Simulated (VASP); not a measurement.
# SnH2: density of states with PBE

Crystal: SnH2.

```xyz
6
Lattice="-2.4882 2.4882 3.4458 2.4882 -2.4882 3.4458 2.4882 2.4882 -3.4458" Properties=species:S:1:pos:R:3 pbc="T T T"
Sn    0.0000    2.4882    1.7229
Sn    0.0000    0.0000    0.0000
H     0.0000    0.0000    3.0650
H     2.4882    0.0000    1.3420
H     2.4882    0.0000    2.1038
H     0.0000    0.0000    3.8267
```

| Quantity | Value |
| --- | --- |
| Program | VASP 6.6.1 |
| Task | density of states |
| Functional | PBE |
| Potentials or basis | VASP PAW PBE potentials, release 64 (Sn_d, H) |
| Cutoff | 520 eV |
| k mesh | 10 × 10 × 10 |
| Occupations | gaussian, width 0.01 eV |
| Spin | no spin polarisation |
| Dipole correction | no |
| k mesh for the DOS | 15 × 15 × 15 |
| Occupations for the DOS | tetrahedron |
| Further INCAR settings | ALGO = Normal; EDIFF = 1e-07 |

| Property | Result |
| --- | --- |
| Valence electrons inside the program's atomic spheres | Sn 12.19; H 0.63 |

Levels at points of the mesh, in eV from the valence-band top:
| k point | band 14 | band 15 | band 16 | band 17 | band 18 | band 19 |
| --- | --- | --- | --- | --- | --- | --- |
| (0.00, 0.00, 0.00) | -1.74 | 0.00 | 0.00 | 0.04 | 1.04 | 1.69 |

Run time: 5.6 min on 1 thread of AMD EPYC 9R45 96-Core Processor (Zen 5), with other jobs on the host, peak memory 0.51 GiB.

Caveat: spin-orbit coupling is left out, which moves the levels of the heavy elements.
